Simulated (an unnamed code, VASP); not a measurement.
**One calculation of ScTl2PtN3, two programs**

```xyz
7
Lattice="3.3003 0.0000 0.0000 -1.6501 2.8581 0.0000 0.0000 0.0000 11.8244" Properties=species:S:1:pos:R:3 pbc="T T T"
Sc    0.0000    0.0000    4.6405
Tl    0.0000    1.9054   10.0948
Tl    1.6501    0.9527    1.8464
Pt    0.0000    1.9054    7.0856
N     0.0000    1.9054    3.6163
N     1.6501    0.9527    6.0563
N     0.0000    0.0000    8.0456
```

Alike in both runs: functional PBE; k mesh 12 × 12 × 4; occupations gaussian, width 0.01 eV; no spin polarisation.

The unnamed code relaxed the structure, and its values are those at the end. VASP's run is a single point on that final structure, the one shown.

```csv
,VASP,unnamed code
version,VASP 6.6.1,unnamed code
potentials or method,"VASP PAW PBE potentials, release 64 (Sc_sv, Tl_d, Pt, N)","scalar-relativistic, plane waves, PAW"
plane-wave cutoff (eV),520,420
valence electrons in the cell,62,70
```

```csv
,VASP,unnamed code,unnamed code less VASP
gap on the k mesh at the Fermi level (eV),0.04,0.04,+0.002
least direct gap on the mesh (eV),0.89,0.89,+0.003
pressure (GPa),0.1,0.0,-0.14
rms of the force components (eV/Å),0.016,0.000,-0.0155
```

VASP's potentials hold 62 valence electrons a cell and the unnamed code's 70, so a difference there can come from the potentials and not from the codes.

Neither program's run includes spin-orbit coupling.

Cost of the runs:

- unnamed code: 59 s of wall time on 3 threads of an Intel Xeon 6975P-C (Granite Rapids), started by `dft run input.yaml --threads 3 --pin off --max-ram 7680MiB --backend cpu --events-out ev --progress --plain --runs-dir out`.

Each time is that of a single run on a shared host, so it is rough. The unnamed code's time covers its whole relaxation, of 7 steps. The unnamed code was a development build.
